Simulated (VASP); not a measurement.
# CoSi2 (Fm-3m) in VASP: further runs

Runs on CoSi2. Level: PBE. Tasks: single point.

Program: VASP 6.6.1. These are calculated values, not measurements. Logs are shortened: lines on timing, memory, paths and dates and some standing lists are left out, and cuts for length are marked.

## Step 1: The cell of the first run

It takes space group Fm-3m (No. 225, cubic). Conventional cell: a = 5.320 Å, b = 5.320 Å, c = 5.320 Å, α = 90.00°, β = 90.00°, γ = 90.00°. Co (site symmetry m-3m) has 8 Si at 2.30 Å within 3.0 Å. Within 3.0 Å of Si (site symmetry -43m) lie 4 Co at 2.30 Å and 6 Si at 2.66 Å.

## Step 2: Single point, PBE

File INCAR:

```
PREC = Accurate ; ENCUT = 600
EDIFF = 1E-6 ; ISMEAR = 0
SIGMA = 0.1 ; LREAL = False
LASPH = True ; NELM = 120
ALGO = Normal ; ISIF = 2
LWAVE = False ; LCHARG = False
GGA = PE ; NBANDS = 16
GGA_COMPAT = False
```

File KPOINTS:

```
Automatic mesh
0
Gamma
  14 14 14
```

File POSCAR:

```
CoSi2
1.0
    0.0000000000      2.6600000000      2.6600000000
    2.6600000000      0.0000000000      2.6600000000
    2.6600000000      2.6600000000      0.0000000000
Co Si
1 2
Direct
    0.0000000000      0.0000000000      0.0000000000
    0.2500000000      0.2500000000      0.2500000000
    0.7500000000      0.7500000000      0.7500000000
```

Potentials or basis: VASP PAW PBE potentials, release 64 (Co, Si).

Run with:

```sh
cat potpaw_PBE.64/Co/POTCAR potpaw_PBE.64/Si/POTCAR > POTCAR
mpirun -np 1 vasp_std > vasp.out
```

OUTCAR:

```text
PREC = Accurate
   ENCUT = 600
   EDIFF = 1E-6
   ISMEAR = 0
   LREAL = False
   LASPH = True
   NELM = 120
   ISIF = 2
   GGA = PE

 ion  position               nearest neighbor table
   1  0.000  0.000  0.000-   3 2.30   3 2.30   3 2.30   2 2.30   3 2.30   2 2.30   2 2.30   2 2.30

   2  0.250  0.250  0.250-   1 2.30   1 2.30   1 2.30   1 2.30   3 2.66   3 2.66   3 2.66   3 2.66
                             3 2.66   3 2.66
   3  0.750  0.750  0.750-   1 2.30   1 2.30   1 2.30   1 2.30   2 2.66   2 2.66   2 2.66   2 2.66
                             2 2.66   2 2.66

  LATTYP: Found a face centered cubic cell.
 ALAT       =     5.3200000000

  Lattice vectors:

 A1 = (   0.0000000000,   2.6600000000,   2.6600000000)
 A2 = (   2.6600000000,   0.0000000000,   2.6600000000)
 A3 = (   2.6600000000,   2.6600000000,   0.0000000000)

Analysis of symmetry for initial positions (statically):
=====================================================================
 Subroutine PRICEL returns:
 Original cell was already a primitive cell.

 Routine SETGRP: Setting up the symmetry group for a
 face centered cubic supercell.

 Subroutine GETGRP returns: Found 48 space group operations
 (whereof 48 operations were pure point group operations)
 out of a pool of 48 trial point group operations.

The static configuration has the point symmetry O_h .

Analysis of symmetry for dynamics (positions and initial velocities):
=====================================================================
 Subroutine PRICEL returns:
 Original cell was already a primitive cell.

 Routine SETGRP: Setting up the symmetry group for a
 face centered cubic supercell.

 Subroutine GETGRP returns: Found 48 space group operations
 (whereof 48 operations were pure point group operations)
 out of a pool of 48 trial point group operations.

The dynamic configuration has the point symmetry O_h .

 Subroutine INISYM returns: Found 48 space group operations
 (whereof 48 operations are pure point group operations),
 and found     1 'primitive' translations

----------------------------------------------------------------------------------------

                                     Primitive cell

  volume of cell :      37.6422

  direct lattice vectors                    reciprocal lattice vectors
     0.000000000  2.660000000  2.660000000    -0.187969925  0.187969925  0.187969925
     2.660000000  0.000000000  2.660000000     0.187969925 -0.187969925  0.187969925
     2.660000000  2.660000000  0.000000000     0.187969925  0.187969925 -0.187969925

  length of vectors
     3.761808076  3.761808076  3.761808076     0.325573460  0.325573460  0.325573460

  position of ions in fractional coordinates (direct lattice)
     0.000000000  0.000000000  0.000000000
     0.250000000  0.250000000  0.250000000
     0.750000000  0.750000000  0.750000000

  ion indices of the primitive-cell ions
   primitive index   ion index
                 1           1
                 2           2
                 3           3

----------------------------------------------------------------------------------------

 KPOINTS: Automatic mesh

Automatic generation of k-mesh.
 Grid dimensions read from file:
 generate k-points for:   14   14   14

 Generating k-lattice:

  Cartesian coordinates                     Fractional coordinates (reciprocal lattice)
    -0.013426423  0.013426423  0.013426423     0.071428571  0.000000000  0.000000000
     0.013426423 -0.013426423  0.013426423     0.000000000  0.071428571  0.000000000
     0.013426423  0.013426423 -0.013426423     0.000000000  0.000000000  0.071428571

  Length of vectors
     0.023255247  0.023255247  0.023255247

  Shift w.r.t. Gamma in fractional coordinates (k-lattice)
     0.000000000  0.000000000  0.000000000

 Subroutine IBZKPT returns following result:
 ===========================================

 Found    104 irreducible k-points:

 Following reciprocal coordinates:
            Coordinates               Weight
  0.000000  0.000000  0.000000      1.000000
  0.071429  0.000000  0.000000      8.000000
  0.142857  0.000000  0.000000      8.000000
  0.214286  0.000000  0.000000      8.000000
  0.285714  0.000000  0.000000      8.000000
  0.357143  0.000000  0.000000      8.000000
[... 16 lines left out ...]
  0.214286  0.142857  0.000000     24.000000
  0.285714  0.142857  0.000000     24.000000
 [... further k-points ...]
   k-points           NKPTS =    104   k-points in BZ     NKDIM =    104   number of bands    NBANDS=     16
   number of dos      NEDOS =    301   number of ions     NIONS =      3
   total plane-waves  NPLWV =  27000
   dimension x,y,z NGX =    30 NGY =   30 NGZ =   30
   dimension x,y,z NGXF=    60 NGYF=   60 NGZF=   60
   ions per type =               1   2
   NGX,Y,Z   is equivalent  to a cutoff of  13.26, 13.26, 13.26 a.u.
   NGXF,Y,Z  is equivalent  to a cutoff of  26.52, 26.52, 26.52 a.u.
 SYSTEM =  unknown system
   PREC   = accura    normal or accurate (medium, high low for compatibility)
   ISTART =      0    job   : 0-new  1-cont  2-samecut
   ICHARG =      2    charge: 1-file 2-atom 10-const
   ISPIN  =      1    spin polarized calculation?
   LNONCOLLINEAR =      F non collinear calculations
   LSORBIT =      F    spin-orbit coupling
   LASPH  =      T    aspherical Exc in radial PAW
   ENCUT  =  600.0 eV  44.10 Ry    6.64 a.u.   7.51  7.51  7.51*2*pi/ulx,y,z
   NELM   =    120;   NELMIN=  2; NELMDL= -5     # of ELM steps
   EDIFF  = 0.1E-05   stopping-criterion for ELM
   LREAL  =      F    real-space projection
   EDIFFG = 0.1E-04   stopping-criterion for IOM
   NSW    =      0    number of steps for IOM
   IBRION =     -1    ionic relax: 0-MD 1-quasi-New 2-CG
   NFREE  =      0    steps in history (QN), initial steepest desc. (CG)
   ISIF   =      2    stress and relaxation
   ISYM   =      2    0-nonsym 1-usesym 2-fastsym
   POTIM  = 0.5000    time-step for ionic-motion
   TEBEG  =    0.0;   TEEND  =   0.0 temperature during run
   PSTRESS=    0.0 pullay stress
   NELECT =      17.0000    total number of electrons
   NUPDOWN=      -1.0000    fix difference up-down
   EMIN   =  10.00;   EMAX   =-10.00  energy-range for DOS
   EFERMI =   0.00;   METHOD = LEGACY
   ISMEAR =     0;   SIGMA  =   0.10  broadening in eV -4-tet -1-fermi 0-gaus
   EFERMI_NEDOS =   21; number of points for ismear=-14 and -15
   IALGO  =     38    algorithm
   IMIX   =      4    mixing-type and parameters
     AMIX     =   0.40;   BMIX     =  1.00
     AMIX_MAG =   1.60;   BMIX_MAG =  1.00
  volume/ion in A,a.u.               =      12.55        84.67
  Fermi-wavevector in a.u.,A,eV,Ry     =   1.256029  2.373550 21.464655  1.577608
  Thomas-Fermi vector in A             =   2.389756
   LORBIT       =      0    0 simple, 1 ext, 2 COOP (PROOUT), +10 PAW based schemes
   GGA     = PE    functional components
   LHFCALC =     F    Hartree Fock is set to
   AEXX    =    0.0000 exact exchange contribution
   IVDW    =     0    specifies the selected vdW correction
   LEPSILON=     F    determine dielectric tensor
   LRPA    =     F    only Hartree local field effects (RPA)
 non-spin polarized calculation
 Gauss-broadening in eV      SIGMA  =   0.10
  energy-cutoff  :      600.00
  volume of cell :       37.64
 maximum number of plane-waves:      1283
   NGX = 15   NGY = 15   NGZ = 15

 number of electron      17.0000002 magnetization

 Free energy of the ion-electron system (eV)
  ---------------------------------------------------
  ext. energy  EPLUGINS =         0.00000000
  ---------------------------------------------------
  free energy    TOTEN  =       -19.28711743 eV

  energy without entropy =      -19.28203319  energy(sigma->0) =      -19.28457531

 E-fermi :  10.3806     XC(G=0): -11.8396

 val. band max:       10.3796325118   @ k =   0.4286   0.2143   0.0714
 cond. band min:      10.3928356629   @ k =   0.3571   0.0714   0.0000
 fundamental gap:      0.0132031511
 Fermi energy:        10.3805888979

 k-point     1 :       0.0000    0.0000    0.0000
  band No.  band energies     occupation
      1      -2.9142      2.00000
      2       6.1991      2.00000
      3       6.1991      2.00000
      4       6.1991      2.00000
      5       8.3933      2.00000
      6       8.3933      2.00000
[... 8 lines left out ...]
     15      16.1236      0.00000
     16      16.1236      0.00000

 k-point     2 :       0.0714    0.0000    0.0000
  band No.  band energies     occupation
      1      -2.8355      2.00000
      2       6.0094      2.00000
      3       6.2274      2.00000
      4       6.2274      2.00000
      5       8.3690      2.00000
      6       8.3690      2.00000
[... 8 lines left out ...]
     15      15.8373      0.00000
     16      15.9770      0.00000

 k-point     3 :       0.1429    0.0000    0.0000
  band No.  band energies     occupation
      1      -2.6004      2.00000
      2       5.4878      2.00000
      3       6.3070      2.00000
      4       6.3070      2.00000
      5       8.3106      2.00000
      6       8.3106      2.00000
[... 8 lines left out ...]
     15      15.7512      0.00000
     16      16.4014      0.00000

 k-point     4 :       0.2143    0.0000    0.0000
  band No.  band energies     occupation
      1      -2.2122      2.00000
      2       4.7229      2.00000
      3       6.4212      2.00000
      4       6.4212      2.00000
      5       8.2578      2.00000
      6       8.2578      2.00000
[... 8 lines left out ...]
     15      16.5722      0.00000
     16      17.4816      0.00000
[... 324 lines left out ...]
 k-point    22 :       0.1429    0.1429    0.0000
  band No.  band energies     occupation
      1      -2.4958      2.00000
      2       5.5779      2.00000
      3       6.2229      2.00000
      4       6.2229      2.00000
      5       7.9827      2.00000
      6       8.4995      2.00000
[... 8 lines left out ...]
     15      16.8870      0.00000
     16      16.8870      0.00000

 k-point    23 :       0.2143    0.1429    0.0000
  band No.  band energies     occupation
      1      -2.2109      2.00000
      2       5.1459      2.00000
      3       6.2621      2.00000
      4       6.3023      2.00000
      5       7.7560      2.00000
      6       8.5383      2.00000
[... 8 lines left out ...]
     15      17.7681      0.00000
     16      17.8945      0.00000

 k-point    24 :       0.2857    0.1429    0.0000
  band No.  band energies     occupation
      1      -1.7759      2.00000
      2       4.4505      2.00000
      3       6.3415      2.00000
      4       6.4156      2.00000
      5       7.5580      2.00000
      6       8.5775      2.00000
[... 8 lines left out ...]
     15      18.7812      0.00000
     16      19.0640      0.00000

 [... further k-points ...]

------------------------ aborting loop because EDIFF is reached ----------------------------------------

  FORCE on cell =-STRESS in cart. coord.  units (eV):
  Direction    XX          YY          ZZ          XY          YZ          ZX
  --------------------------------------------------------------------------------------
  -------------------------------------------------------------------------------------
  Total        0.9558404      0.9558404      0.9558404      0.0000000     -0.0000000     -0.0000000
  in kB       40.6837591     40.6837591     40.6837591      0.0000000     -0.0000000     -0.0000000
  external PRESSURE =      40.6837591 kB  Pullay stress =       0.0000000 kB

 VOLUME and BASIS-vectors are now :
 -----------------------------------------------------------------------------
  energy-cutoff  :      600.00
  volume of cell :       37.64
      direct lattice vectors                 reciprocal lattice vectors
     0.000000000  2.660000000  2.660000000    -0.187969925  0.187969925  0.187969925
     2.660000000  0.000000000  2.660000000     0.187969925 -0.187969925  0.187969925
     2.660000000  2.660000000  0.000000000     0.187969925  0.187969925 -0.187969925

 POSITION                                       TOTAL-FORCE (eV/Angst)
 -----------------------------------------------------------------------------------
      0.00000      0.00000      0.00000         0.000000      0.000000      0.000000
      1.33000      1.33000      1.33000        -0.000000     -0.000000     -0.000000
      3.99000      3.99000      3.99000         0.000000      0.000000      0.000000
 -----------------------------------------------------------------------------------
    total drift:                                0.000000     -0.000000     -0.000000

  FREE ENERGIE OF THE ION-ELECTRON SYSTEM (eV)
  ---------------------------------------------------
  free  energy   TOTEN  =       -19.2871174312 eV

  energy  without entropy=      -19.2820331941  energy(sigma->0) =      -19.28457531
```

Wall time 1.9 min (1 thread of Intel Xeon 8481C, shared host); peak memory 0.22 GiB.

Results:

* Free energy: -19.2871 eV
* Pressure: 4.1 GPa
* Band gap on the k mesh: zero (an odd number of electrons rules out a gap without spin polarisation)

Levels at points of the mesh, in eV from the Fermi level:
```
           k point  band 5  band 6  band 7  band 8  band 9  band 10  band 11  band 12  band 13  band 14
(0.00, 0.00, 0.00)   -1.99   -1.99    0.95    3.44    3.44     3.44     3.48     3.48     3.48     5.74
(0.50, 0.00, 0.00)   -2.23   -1.69   -1.69   -0.50   -0.50     2.75     3.46     3.46     4.51    10.45
(0.50, 0.50, 0.00)   -3.73   -2.02   -2.02   -1.98   -1.39     1.64     2.92     8.56     9.78     9.78
```

Caveat: the cell stands under pressure; an odd number of electrons without spin polarisation forces a metal; a magnetic or distorted state may lie lower.

## Step 3: Single point, PBE

File INCAR:

```
SYSTEM = CoSi2
ALGO = Normal
EDIFF = 1E-6
ENCUT = 600
GGA = PE
GGA_COMPAT = .FALSE.
ISIF = 2
ISMEAR = 0
LASPH = .TRUE.
LCHARG = .FALSE.
LREAL = .FALSE.
LWAVE = .FALSE.
NBANDS = 16
NELM = 120
PREC = Accurate
SIGMA = 0.1
```

File KPOINTS:

```
k-points
0
G
  14 14 14
  0 0 0
```

POSCAR is that of step 2.

Potentials or basis: VASP PAW PBE potentials, release 64 (Co, Si).

Run with:

```sh
cat potpaw_PBE.64/Co/POTCAR potpaw_PBE.64/Si/POTCAR > POTCAR
mpirun -np 1 vasp_std > vasp.out
```

Run time: 42 s. Hardware: 1 thread of Intel Xeon 8481C, shared host; peak memory 0.22 GiB.

Results (log left out):

| Property | Result |
| --- | --- |
| Free energy | -19.2871 eV |
| Pressure | 4.1 GPa |
| Band gap on the k mesh | zero (an odd number of electrons rules out a gap without spin polarisation) |

Levels at points of the mesh, in eV from the Fermi level:
| k point | band 7 | band 8 | band 9 | band 10 | band 11 | band 12 |
| --- | --- | --- | --- | --- | --- | --- |
| (0.00, 0.00, 0.00) | 0.95 | 3.44 | 3.44 | 3.44 | 3.48 | 3.48 |
| (0.50, 0.00, 0.00) | -1.69 | -0.50 | -0.50 | 2.75 | 3.46 | 3.46 |
| (0.50, 0.50, 0.00) | -2.02 | -1.98 | -1.39 | 1.64 | 2.92 | 8.56 |

Caveat: the cell stands under pressure; an odd number of electrons without spin polarisation forces a metal; a magnetic or distorted state may lie lower. Spin polarisation is off, so any magnetic state and its effect on volume and gap are missing.
